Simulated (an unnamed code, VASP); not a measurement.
## SrLi2SnS4: VASP beside the unnamed code

Contents of INCAR:

```
  PREC = Accurate
  ENCUT = 520
  EDIFF = 1E-6
  ISMEAR = 0
  SIGMA = 0.01
  LREAL = F
  LASPH = T
  NELM = 60
  ALGO = Normal
  ISIF = 2
  LWAVE = F
  LCHARG = T
  GGA = PE
  LELF = T
  LVHAR = T
  NBANDS = 37
```

Contents of KPOINTS:

```
regular mesh
0
Gamma
  4 4 4
```

Contents of POSCAR:

```
SrLi2SnS4
1.0
   -3.2817746021      3.2817746021      3.9722564601
    3.2817746021     -3.2817746021      3.9722564601
    3.2817746021      3.2817746021     -3.9722564601
Li Sr Sn S
2 1 1 4
Direct
    0.2500000000      0.7500000000      0.5000000000
    0.7500000000      0.2500000000      0.5000000000
    0.5000000000      0.5000000000      0.0000000000
    0.0000000000      0.0000000000      0.0000000000
    0.0370007284      0.0370007284      0.4170733957
    0.9629992716      0.3800726673      0.0000000000
    0.6199273327      0.6199273327      0.5829266043
    0.3800726673      0.9629992716      0.0000000000
```

Input for the unnamed code:

```yaml
crystal:
  lattice:
    - [-3.2817746021, 3.2817746021, 3.9722564601]
    - [3.2817746021, -3.2817746021, 3.9722564601]
    - [3.2817746021, 3.2817746021, -3.9722564601]
  atoms:
    - { symbol: Li, position: [0.25, 0.75, 0.5] }
    - { symbol: Li, position: [0.75, 0.25, 0.5] }
    - { symbol: Sr, position: [0.5, 0.5, 0.0] }
    - { symbol: Sn, position: [0.0, 0.0, 0.0] }
    - { symbol: S, position: [0.0370007284, 0.0370007284, 0.4170733957] }
    - { symbol: S, position: [0.9629992716, 0.3800726673, 0.0] }
    - { symbol: S, position: [0.6199273327, 0.6199273327, 0.5829266043] }
    - { symbol: S, position: [0.3800726673, 0.9629992716, 0.0] }
kpoints:
  mp_grid: { grid: [4, 4, 4] }
hamiltonian:
  xc: pbe
scf:
  occupations: { method: fixed }
  n_extra_bands: 6
output:
  forces: true
  stress: true
  eigenvalues: true
```

Alike in both runs: task single point; functional PBE; k mesh 4 × 4 × 4; no spin polarisation.

|  | VASP | unnamed code |
| --- | --- | --- |
| version | VASP 6.6.1 | unnamed code |
| potentials or method | VASP PAW PBE potentials, release 64 (Li_sv, Sr_sv, Sn_d, S) | plane waves, PAW |
| plane-wave cutoff (eV) | 520 | 420 |
| occupations | gaussian, width 0.01 eV | fixed |
| valence electrons in the cell | 54 | 54 |

|  | VASP | unnamed code | unnamed code less VASP |
| --- | --- | --- | --- |
| gap on the k mesh at the Fermi level (eV) | 2.65 | 2.64 | -0.008 |
| rms of the force components (eV/Å) | 0.169 | 0.181 | +0.0118 |

Atom by atom the forces differ by 0.012 eV/Å (rms over components).

Noted on VASP's run: the cutoff is under 1.25 times that of the potentials, so the pressure is a little rough.

Run times:

- unnamed code: 3.5 s of wall time on 2 threads of an Arm Neoverse V1, started by `dft run input.yaml --threads 2 --pin off --max-ram 3686MiB --backend cpu --events-out ev --progress --plain --runs-dir out`.

Each time is that of a single run on a host shared with other jobs, which can slow it. A run may also have computed things that aren't shown. The unnamed code was a development build. These times show the scale of the cost.
